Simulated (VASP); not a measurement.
# TiAl3 (C2/m) in VASP: a series of runs

Runs on TiAl3. Level: PBEsol. Tasks: single point.

Everything below comes from runs of VASP 6.6.1. Logs are shortened: lines on timing, memory, paths and dates and some standing lists are left out, and cuts for length are marked.

## (1) The cell of the first run

Symmetry: C2/m, No. 12, monoclinic system. Conventional cell: a = 9.697 Å, b = 3.726 Å, c = 3.726 Å, α = 90.00°, β = 112.60°, γ = 90.00°. Within 3.5 Å of Ti (site symmetry 2/m) lie 12 Al at 2.63 to 2.96 Å. Within 3.5 Å of Al (site symmetry 2/m) lie 4 Ti at 2.63 Å and 8 Al at 2.87 to 2.96 Å. Al (site symmetry m) has 8 Al at 2.53 to 2.96 Å and 4 Ti at 2.87 to 2.96 Å within 3.3 Å.

## (2) Single point, PBEsol (atoms displaced along a vibrational mode, the cell strained)

INCAR reads:

```
PREC     = Accurate       # precision mode
ENCUT    = 550            # plane-wave cutoff, eV
EDIFF    = 1E-6           # SCF threshold, eV
ISMEAR   = 0              # smearing method
SIGMA    = 0.15           # smearing width, eV
LREAL    = F              # projectors in reciprocal space
LASPH    = T              # aspherical terms in the spheres
NELM     = 120            # most SCF steps
ALGO     = Normal         # electronic algorithm
ISIF     = 2              # what is computed and relaxed
LWAVE    = F              # write WAVECAR
LCHARG   = F              # write CHGCAR
GGA      = PS             # functional
NBANDS   = 18             # bands
GGA_COMPAT= F            
KPAR     = 8
```

KPOINTS reads:

```
Automatic mesh
0
Gamma
  14 14 14
```

POSCAR reads:

```
TiAl3
1.0
   -1.8630291000      1.8630291000      4.4762826053
    1.8630291000     -1.8630291000      4.4762826053
    1.8630291000      1.8630291000     -4.4762826053
Ti Al
1 3
Direct
    0.0000000000      0.0000000000      0.0000000000
    0.5000000000      0.5000000000      0.0000000000
    0.7500000000      0.2302628566      0.4802628566
    0.2500000000      0.7697371434      0.5197371434
```

Potentials or basis: VASP PAW PBE potentials, release 64 (Ti_sv, Al).

Launch:

```
$ cat potpaw_PBE.64/Ti_sv/POTCAR potpaw_PBE.64/Al/POTCAR > POTCAR
$ mpirun -np 8 vasp_std > vasp.out
```

OUTCAR:

```text
PREC = Accurate
   ENCUT = 550
   EDIFF = 1E-6
   ISMEAR = 0
   LREAL = F
   LASPH = T
   NELM = 120
   ISIF = 2
   GGA = PS

 ion  position               nearest neighbor table
   1  0.000  0.000  0.000-   2 2.63   2 2.63   2 2.63   2 2.63   4 2.87   3 2.87   3 2.91   4 2.91
                             4 2.91   3 2.91   3 2.96   4 2.96
   2  0.500  0.500  0.000-   1 2.63   1 2.63   1 2.63   1 2.63   3 2.87   4 2.87   3 2.91   4 2.91
                             3 2.91   4 2.91   3 2.96   4 2.96
   3  0.750  0.230  0.480-   4 2.53   4 2.53   4 2.74   4 2.74   1 2.87   2 2.87   2 2.91   2 2.91
                             1 2.91   1 2.91   1 2.96   2 2.96
   4  0.250  0.770  0.520-   3 2.53   3 2.53   3 2.74   3 2.74   1 2.87   2 2.87   1 2.91   2 2.91
                             2 2.91   1 2.91   1 2.96   2 2.96

  LATTYP: Found a body centered tetragonal cell.
 ALAT       =     3.7260582000
 C/A-ratio  =     2.4026906532

  Lattice vectors:

 A1 = (  -1.8630291000,   1.8630291000,   4.4762826053)
 A2 = (   1.8630291000,  -1.8630291000,   4.4762826053)
 A3 = (   1.8630291000,   1.8630291000,  -4.4762826053)

Analysis of symmetry for initial positions (statically):
=====================================================================
 Subroutine PRICEL returns:
 Original cell was already a primitive cell.

 Routine SETGRP: Setting up the symmetry group for a
 body centered tetragonal supercell.

 Subroutine GETGRP returns: Found  4 space group operations
 (whereof  4 operations were pure point group operations)
 out of a pool of 16 trial point group operations.

The static configuration has the point symmetry C_2h.

Analysis of symmetry for dynamics (positions and initial velocities):
=====================================================================
 Subroutine PRICEL returns:
 Original cell was already a primitive cell.

 Routine SETGRP: Setting up the symmetry group for a
 body centered tetragonal supercell.

 Subroutine GETGRP returns: Found  4 space group operations
 (whereof  4 operations were pure point group operations)
 out of a pool of 16 trial point group operations.

The dynamic configuration has the point symmetry C_2h.

 Subroutine INISYM returns: Found  4 space group operations
 (whereof  4 operations are pure point group operations),
 and found     1 'primitive' translations

----------------------------------------------------------------------------------------

                                     Primitive cell

  volume of cell :      62.1465

  direct lattice vectors                    reciprocal lattice vectors
    -1.863029100  1.863029100  4.476282605     0.000000000  0.268380134  0.111699829
     1.863029100 -1.863029100  4.476282605     0.268380134  0.000000000  0.111699829
     1.863029100  1.863029100 -4.476282605     0.268380134  0.268380134  0.000000000

  length of vectors
     5.194117906  5.194117906  5.194117906     0.290697004  0.290697004  0.379546826

  position of ions in fractional coordinates (direct lattice)
     0.000000000  0.000000000  0.000000000
     0.500000000  0.500000000  0.000000000
     0.750000000  0.230262857  0.480262857
     0.250000000  0.769737143  0.519737143

  ion indices of the primitive-cell ions
   primitive index   ion index
                 1           1
                 2           2
                 3           3
                 4           4

----------------------------------------------------------------------------------------

 KPOINTS: Automatic mesh

Automatic generation of k-mesh.
 Grid dimensions read from file:
 generate k-points for:   14   14   14

 Generating k-lattice:

  Cartesian coordinates                     Fractional coordinates (reciprocal lattice)
     0.000000000  0.019170010  0.007978559     0.071428571  0.000000000  0.000000000
     0.019170010  0.000000000  0.007978559     0.000000000  0.071428571  0.000000000
     0.019170010  0.019170010  0.000000000     0.000000000  0.000000000  0.071428571

  Length of vectors
     0.020764072  0.020764072  0.027110488

  Shift w.r.t. Gamma in fractional coordinates (k-lattice)
     0.000000000  0.000000000  0.000000000

 Subroutine IBZKPT returns following result:
 ===========================================

 Found    744 irreducible k-points:

 Following reciprocal coordinates:
            Coordinates               Weight
  0.000000  0.000000  0.000000      1.000000
  0.071429  0.000000 -0.000000      4.000000
  0.000000  0.071429 -0.000000      2.000000
  0.071429  0.000000 -0.071429      2.000000
  0.142857  0.000000 -0.000000      4.000000
  0.000000  0.142857 -0.000000      2.000000
[... 16 lines left out ...]
  0.071429  0.071429 -0.000000      4.000000
  0.071429  0.071429 -0.142857      4.000000
 [... further k-points ...]
   k-points           NKPTS =    744   k-points in BZ     NKDIM =    744   number of bands    NBANDS=     18
   number of dos      NEDOS =    301   number of ions     NIONS =      4
   total plane-waves  NPLWV =  64000
   dimension x,y,z NGX =    40 NGY =   40 NGZ =   40
   dimension x,y,z NGXF=    80 NGYF=   80 NGZF=   80
   ions per type =               1   3
   NGX,Y,Z   is equivalent  to a cutoff of  12.80, 12.80, 12.80 a.u.
   NGXF,Y,Z  is equivalent  to a cutoff of  25.61, 25.61, 25.61 a.u.
 SYSTEM =  unknown system
   PREC   = accura    normal or accurate (medium, high low for compatibility)
   ISTART =      0    job   : 0-new  1-cont  2-samecut
   ICHARG =      2    charge: 1-file 2-atom 10-const
   ISPIN  =      1    spin polarized calculation?
   LNONCOLLINEAR =      F non collinear calculations
   LSORBIT =      F    spin-orbit coupling
   LASPH  =      T    aspherical Exc in radial PAW
   ENCUT  =  550.0 eV  40.42 Ry    6.36 a.u.   9.93  9.93  9.93*2*pi/ulx,y,z
   NELM   =    120;   NELMIN=  2; NELMDL= -5     # of ELM steps
   EDIFF  = 0.1E-05   stopping-criterion for ELM
   LREAL  =      F    real-space projection
   EDIFFG = 0.1E-04   stopping-criterion for IOM
   NSW    =      0    number of steps for IOM
   IBRION =     -1    ionic relax: 0-MD 1-quasi-New 2-CG
   NFREE  =      0    steps in history (QN), initial steepest desc. (CG)
   ISIF   =      2    stress and relaxation
   ISYM   =      2    0-nonsym 1-usesym 2-fastsym
   POTIM  = 0.5000    time-step for ionic-motion
   TEBEG  =    0.0;   TEEND  =   0.0 temperature during run
   PSTRESS=    0.0 pullay stress
   NELECT =      21.0000    total number of electrons
   NUPDOWN=      -1.0000    fix difference up-down
   EMIN   =  10.00;   EMAX   =-10.00  energy-range for DOS
   EFERMI =   0.00;   METHOD = LEGACY
   ISMEAR =     0;   SIGMA  =   0.15  broadening in eV -4-tet -1-fermi 0-gaus
   EFERMI_NEDOS =   21; number of points for ismear=-14 and -15
   IALGO  =     38    algorithm
   IMIX   =      4    mixing-type and parameters
     AMIX     =   0.40;   BMIX     =  1.00
     AMIX_MAG =   1.60;   BMIX_MAG =  1.00
  volume/ion in A,a.u.               =      15.54       104.85
  Fermi-wavevector in a.u.,A,eV,Ry     =   1.140273  2.154804 17.690615  1.300224
  Thomas-Fermi vector in A             =   2.276976
   LORBIT       =      0    0 simple, 1 ext, 2 COOP (PROOUT), +10 PAW based schemes
   GGA     = PS    functional components
   LHFCALC =     F    Hartree Fock is set to
   AEXX    =    0.0000 exact exchange contribution
   IVDW    =     0    specifies the selected vdW correction
   LEPSILON=     F    determine dielectric tensor
   LRPA    =     F    only Hartree local field effects (RPA)
 non-spin polarized calculation
 Gauss-broadening in eV      SIGMA  =   0.15
  energy-cutoff  :      550.00
  volume of cell :       62.15
 maximum number of plane-waves:      1837
   NGX = 19   NGY = 19   NGZ = 19

 number of electron      21.0000000 magnetization

 Free energy of the ion-electron system (eV)
  ---------------------------------------------------
  ext. energy  EPLUGINS =         0.00000000
  ---------------------------------------------------
  free energy    TOTEN  =       -22.03637670 eV

  energy without entropy =      -22.02072908  energy(sigma->0) =      -22.02855289

 E-fermi :   8.3579     XC(G=0): -10.8992

 val. band max:        8.3516668186   @ k =  -0.2857  -0.4286   0.2857
 cond. band min:       8.3585539400   @ k =  -0.3571  -0.2857   0.5000
 fundamental gap:      0.0068871214
 Fermi energy:         8.3579024253

 k-point     1 :       0.0000    0.0000    0.0000
  band No.  band energies     occupation
      1     -47.8219      2.00000
      2     -24.2291      2.00000
      3     -24.2282      2.00000
      4     -24.1974      2.00000
      5      -1.8187      2.00000
      6       4.9100      2.00000
[... 10 lines left out ...]
     17      12.0367      0.00000
     18      12.0785      0.00000

 k-point     2 :       0.0714    0.0000   -0.0000
  band No.  band energies     occupation
      1     -47.8218      2.00000
      2     -24.2301      2.00000
      3     -24.2290      2.00000
      4     -24.1972      2.00000
      5      -1.7530      2.00000
      6       4.6656      2.00000
[... 10 lines left out ...]
     17      12.1123      0.00000
     18      12.4944      0.00000

 k-point     3 :       0.0000    0.0714   -0.0000
  band No.  band energies     occupation
      1     -47.8218      2.00000
      2     -24.2310      2.00000
      3     -24.2281      2.00000
      4     -24.1972      2.00000
      5      -1.7532      2.00000
      6       4.6465      2.00000
[... 10 lines left out ...]
     17      12.0688      0.00000
     18      12.5104      0.00000

 k-point     4 :       0.0714    0.0000   -0.0714
  band No.  band energies     occupation
      1     -47.8218      2.00000
      2     -24.2310      2.00000
      3     -24.2281      2.00000
      4     -24.1973      2.00000
      5      -1.7531      2.00000
      6       4.6839      2.00000
[... 375 lines left out ...]
      4     -24.1951      2.00000
      5       0.9055      2.00000
      6       1.5780      2.00000
[... 10 lines left out ...]
     17      13.1139      0.00000
     18      13.8880      0.00000

 k-point    23 :       0.0714    0.0714   -0.0000
  band No.  band energies     occupation
      1     -47.8217      2.00000
      2     -24.2309      2.00000
      3     -24.2300      2.00000
      4     -24.1972      2.00000
      5      -1.6690      2.00000
      6       4.2950      2.00000
[... 10 lines left out ...]
     17      12.4941      0.00000
     18      12.6764      0.00000

 k-point    24 :       0.0714    0.0714   -0.1429
  band No.  band energies     occupation
      1     -47.8217      2.00000
      2     -24.2309      2.00000
      3     -24.2300      2.00000
      4     -24.1972      2.00000
      5      -1.6688      2.00000
      6       4.3283      2.00000
[... 10 lines left out ...]
     17      12.4944      0.00000
     18      12.6911      0.00000

 [... further k-points ...]
[... 5 lines left out ...]
  --------------------------------------------------------------------------------------
  -------------------------------------------------------------------------------------
  Total        2.3614333      2.5920453     -3.1626492      0.0000000      0.0000000      0.3002919
  in kB       60.8792788     66.8246059    -81.5351441      0.0000000      0.0000000      7.7417202
  external PRESSURE =      15.3895802 kB  Pullay stress =       0.0000000 kB

 VOLUME and BASIS-vectors are now :
 -----------------------------------------------------------------------------
  energy-cutoff  :      550.00
  volume of cell :       62.15
      direct lattice vectors                 reciprocal lattice vectors
    -1.863029100  1.863029100  4.476282605     0.000000000  0.268380134  0.111699829
     1.863029100 -1.863029100  4.476282605     0.268380134  0.000000000  0.111699829
     1.863029100  1.863029100 -4.476282605     0.268380134  0.268380134  0.000000000

 POSITION                                       TOTAL-FORCE (eV/Angst)
 -----------------------------------------------------------------------------------
      0.00000      0.00000      0.00000         0.000000     -0.000000     -0.000000
      0.00000      0.00000      4.47628         0.000000      0.000000      0.000000
     -0.07354      1.86303      2.23814         1.049171      0.000000     -0.006472
      1.93657      0.00000      2.23814        -1.049171      0.000000      0.006472
 -----------------------------------------------------------------------------------
    total drift:                               -0.000000      0.000000      0.000000

  FREE ENERGIE OF THE ION-ELECTRON SYSTEM (eV)
  ---------------------------------------------------
  free  energy   TOTEN  =       -22.0363767029 eV

  energy  without entropy=      -22.0207290783  energy(sigma->0) =      -22.02855289
```

Wall time 1.7 min (8 MPI ranks of Intel Xeon Platinum 8488C (Sapphire Rapids), shared host); peak memory 0.92 GiB.

Results:

* Free energy: -22.0364 eV
* Pressure: 1.5 GPa
* Largest force: 1.049 eV/Å
* Band gap on the k mesh: zero (an odd number of electrons rules out a gap without spin polarisation)

Forces on the atoms (eV/Å):
```
Ti   0.000  0.000  0.000
Al   0.000  0.000  0.000
Al   1.049  0.000 -0.006
Al  -1.049  0.000  0.006
```

Stress tensor (GPa, compression positive):
```
 6.09  0.00  0.77
 0.00  6.68  0.00
 0.77  0.00 -8.15
```

Caveat: the cell differs from its parent crystal (atoms displaced along a vibrational mode, the cell strained); the stress differs along the axes, from -8 to 7 GPa; the PAW data sets were made with another functional, which shifts forces and pressure a little.

## (3) Single point, PBEsol (atoms displaced along a vibrational mode, the cell strained)

INCAR reads:

```
SYSTEM = TiAl3
  PREC = Accurate
  ENCUT = 520
  EDIFF = 1E-6
  ISMEAR = 0
  SIGMA = 0.15
  LREAL = .FALSE.
  LASPH = .TRUE.
  NELM = 80
  ALGO = Fast
  ISIF = 2
  LWAVE = .FALSE.
  LCHARG = .TRUE.
  GGA = PS
  LELF = .TRUE.
  LVHAR = .TRUE.
  NBANDS = 18
```

KPOINTS reads:

```
regular mesh
0
G
  14 14 14
  0 0 0
```

POSCAR reads:

```
TiAl3
1.0
   -1.8853476793      1.8853476793      4.3762109392
    1.8853476793     -1.8853476793      4.3762109392
    1.8853476793      1.8853476793     -4.3762109392
Ti Al
1 3
Direct
    0.0000000000      0.0000000000      0.0000000000
    0.5000000000      0.5000000000      0.0000000000
    0.7500000000      0.2401183226      0.4901183226
    0.2500000000      0.7598816774      0.5098816774
```

Potentials or basis: VASP PAW PBE potentials, release 64 (Ti_sv, Al).

Launch:

```
$ cat potpaw_PBE.64/Ti_sv/POTCAR potpaw_PBE.64/Al/POTCAR > POTCAR
$ mpirun -np 1 vasp_std > vasp.out
```

OUTCAR:

```text
SYSTEM = TiAl3
   PREC = Accurate
   ENCUT = 520
   EDIFF = 1E-6
   ISMEAR = 0
   LREAL = .FALSE.
   LASPH = .TRUE.
   NELM = 80
   ISIF = 2
   GGA = PS

 ion  position               nearest neighbor table
   1  0.000  0.000  0.000-   2 2.67   2 2.67   2 2.67   2 2.67   4 2.86   3 2.86   3 2.89   4 2.89
                             4 2.89   3 2.89   3 2.91   4 2.91
   2  0.500  0.500  0.000-   1 2.67   1 2.67   1 2.67   1 2.67   3 2.86   4 2.86   3 2.89   4 2.89
                             3 2.89   4 2.89   3 2.91   4 2.91
   3  0.750  0.240  0.490-   4 2.61   4 2.61   4 2.72   4 2.72   1 2.86   2 2.86   2 2.89   2 2.89
                             1 2.89   1 2.89   2 2.91   1 2.91
   4  0.250  0.760  0.510-   3 2.61   3 2.61   3 2.72   3 2.72   1 2.86   2 2.86   1 2.89   2 2.89
[... 711 lines left out ...]
  Total        1.0736706      1.1172775     -1.6260563      0.0000000      0.0000000      0.1505566
  in kB       27.6465217     28.7693796    -41.8701985      0.0000000      0.0000000      3.8767635
  external PRESSURE =       4.8485676 kB  Pullay stress =       0.0000000 kB

 VOLUME and BASIS-vectors are now :
 -----------------------------------------------------------------------------
  energy-cutoff  :      520.00
  volume of cell :       62.22
      direct lattice vectors                 reciprocal lattice vectors
    -1.885347679  1.885347679  4.376210939     0.000000000  0.265203074  0.114254090
     1.885347679 -1.885347679  4.376210939     0.265203074  0.000000000  0.114254090
     1.885347679  1.885347679 -4.376210939     0.265203074  0.265203074  0.000000000

 POSITION                                       TOTAL-FORCE (eV/Angst)
 -----------------------------------------------------------------------------------
      0.00000      0.00000      0.00000         0.000000      0.000000      0.000000
      0.00000      0.00000      4.37621         0.000000      0.000000     -0.000000
     -0.03726      1.88535      2.18811         0.480925      0.000000     -0.001546
      1.92261     -0.00000      2.18811        -0.480925      0.000000      0.001546
 -----------------------------------------------------------------------------------
    total drift:                                0.000000     -0.000000      0.000000

  FREE ENERGIE OF THE ION-ELECTRON SYSTEM (eV)
  ---------------------------------------------------
  free  energy   TOTEN  =       -22.1883879771 eV

  energy  without entropy=      -22.1709934412  energy(sigma->0) =      -22.17969071
```

Run time: 45 min. Hardware: 1 thread of AMD EPYC 7R32 (Zen 2), shared host; peak memory 0.83 GiB.

What came out:

```yaml
Free_energy: -22.1884 eV
Pressure: 0.5 GPa
Largest_force: 0.481 eV/Å
Band_gap_on_the_k_mesh: zero (an odd number of electrons rules out a gap without spin polarisation)
```

Forces in eV/Å, atoms in the order of the input:
```
Ti   0.000  0.000  0.000
Al   0.000  0.000  0.000
Al   0.481  0.000 -0.002
Al  -0.481  0.000  0.002
```

Stress tensor (GPa, compression positive):
```
 2.76  0.00  0.39
 0.00  2.88  0.00
 0.39  0.00 -4.19
```

Levels at points of the mesh, in eV from the Fermi level:
```tsv
k point	band 8	band 9	band 10	band 11	band 12	band 13	band 14	band 15
(0.00, 0.00, 0.00)	-1.39	-1.12	-1.11	0.89	1.95	1.95	2.24	2.70
(0.50, 0.00, 0.00)	-3.10	-0.96	-0.38	0.58	1.91	2.28	2.71	3.35
(0.00, 0.50, 0.00)	-3.10	-1.00	-0.35	0.57	1.91	2.46	2.71	3.30
(0.50, 0.00, 0.50)	-3.09	-0.93	-0.42	0.59	1.91	2.09	2.72	3.39
(0.50, 0.50, 0.00)	-3.80	-2.63	-2.30	-1.08	1.87	2.04	2.49	2.79
(0.50, 0.50, 0.50)	-0.73	-0.72	-0.28	0.73	0.74	0.99	3.01	5.69
```

Caveat: the cell differs from its parent crystal (atoms displaced along a vibrational mode, the cell strained); the stress differs along the axes, from -4 to 3 GPa; the PAW data sets were made with another functional, which shifts forces and pressure a little.
